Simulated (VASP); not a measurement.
BiPt3, 4 atoms in the cell. The typed cell holds 4 atoms: a = 4.253 Å, b = 4.191 Å, c = 4.159 Å, α = 90.50°, β = 90.92°, γ = 89.28°. 

- Program: VASP 6.6.1
- Task: single point
- Functional: PBE
- Dispersion: D4
- Potentials or basis: VASP PAW PBE potentials, release 64 (Bi_d, Pt)
- Cutoff: 520 eV
- k mesh: 4 × 4 × 4
- Occupations: methfessel-paxton, width 0.05 eV
- Spin: no spin polarisation
- Dipole correction: no
- Further INCAR settings: ALGO = Normal; EDIFF = 1e-07; NBANDS = 30

Potentials or basis: VASP PAW PBE potentials, release 64 (Bi_d, Pt).

Command:

```bash
$ cat potpaw_PBE.64/Bi_d/POTCAR potpaw_PBE.64/Pt/POTCAR > POTCAR
$ mpirun -np 1 vasp_std > vasp.out
```

Hardware: 1 thread of Intel(R) Xeon(R) 6975P-C (Granite Rapids) (shared host).

**Question.** Estimate the wall time of this run.

**Answer.** Wall time 22 s on 1 thread of Intel(R) Xeon(R) 6975P-C (Granite Rapids) (shared host), peak memory 0.22 GiB. Counts: scf iterations 14, k points 36.
